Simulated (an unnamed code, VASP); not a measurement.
**Al3GaN4 in VASP and in the unnamed code**

```xyz
8
Lattice="3.0834 0.0000 0.0000 0.0000 3.0834 0.0000 0.0000 0.0000 8.7001" Properties=species:S:1:pos:R:3 pbc="T T T"
Al    0.0000    0.0000    6.5579
Al    1.5417    1.5417    0.0000
Al    0.0000    0.0000    2.1422
N     0.0000    1.5417    7.6280
N     1.5417    0.0000    1.0721
N     0.0000    1.5417    3.1999
N     1.5417    0.0000    5.5002
Ga    1.5417    1.5417    4.3500
```

Alike in both runs: task single point; functional r2SCAN; k mesh 6 × 6 × 4; no spin polarisation.

|  | VASP | unnamed code |
| --- | --- | --- |
| version | VASP 6.6.1 | unnamed code |
| potentials or method | VASP PAW PBE potentials, release 64 (Al, N, Ga_d) | plane waves, PAW |
| plane-wave cutoff (eV) | 520 | 500 |
| occupations | gaussian, width 0.01 eV | fixed |
| valence electrons in the cell | 42 | 42 |

|  | VASP | unnamed code | unnamed code less VASP |
| --- | --- | --- | --- |
| gap on the k mesh at the Fermi level (eV) | 3.83 | 3.84 | +0.010 |
| pressure (GPa) | 6.7 | 6.7 | -0.04 |
| rms of the force components (eV/Å) | 0.030 | 0.005 | -0.0257 |

VASP's potentials were made for PBE, not for r2SCAN.

How long it took:

|  | VASP | unnamed code |
| --- | --- | --- |
| wall time | not given | 6.3 s |
| run on | 1 core | 2 threads |
| processor | Intel Xeon 6975P-C (Granite Rapids) | Arm Neoverse V2 |
| launch command | `mpirun -np 1 vasp_std > vasp.out` | `dft run input.yaml --threads 2 --pin off --max-ram 3686MiB --backend cpu --events-out ev --progress --plain --runs-dir out` |

Each run was timed once on a shared host, so it is rough. A time includes anything else that the run computed. The unnamed code was a development build. These times show the scale of the cost.
